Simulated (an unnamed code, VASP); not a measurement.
Two plane-wave programs on TiAl3

```
Ti Al
1.0
     2.81167   -0.01966   -0.01866
    -0.03241    4.64216   -0.01009
    -0.03220   -0.01056    4.93494
Ti Al
1 3
Direct
  0.97326 0.48855 0.17604
  0.50336 0.52369 0.67454
  0.47355 0.04187 0.30828
  0.00481 0.99692 0.84632
```

Change from the starting cell: kmesh displaced: [4, 4, 4] Gamma-centred.

Alike in both runs: task single point; functional r2SCAN; k mesh 4 × 4 × 4; occupations gaussian, width 0.1 eV; no spin polarisation.

|  | VASP | unnamed code |
| --- | --- | --- |
| version | VASP 6.6.1 | unnamed code |
| potentials or method | VASP PAW PBE potentials, release 64 (Ti_sv, Al) | scalar-relativistic, plane waves, PAW |
| plane-wave cutoff (eV) | 520 | 500 |
| valence electrons in the cell | 21 | 21 |

```tsv
	VASP	unnamed code	unnamed code less VASP
gap on the k mesh at the Fermi level (eV)	none	none	-
pressure (GPa)	1.5	1.6	+0.09
traceless stress, the component that is largest in VASP (GPa)	-2.24	-2.24	+0.002
rms of the force components (eV/Å)	0.766	0.761	-0.0051
```

VASP's potentials were made for PBE, not for r2SCAN. Atom by atom the forces differ by 0.006 eV/Å (rms over components). A gap of «none» marks a metal or a gap that the smearing closes.

The k mesh is coarse, so the values compare programs but aren't converged.

How long it took:

|  | VASP | unnamed code |
| --- | --- | --- |
| wall time | not given | 17 s |
| run on | 1 core | 1 thread |
| processor | AMD EPYC 7R13 | Intel Xeon at 2.5 GHz (Skylake/Cascade Lake) |
| launch command | `mpirun -np 1 vasp_std > vasp.out` | `dft run input.yaml --threads 1 --pin off --max-ram 2560MiB --backend cpu --events-out ev --progress --plain --runs-dir out` |

Each time is that of a single run on a shared host, so it is rough. A run may also have computed things that aren't shown. The unnamed code was a development build.
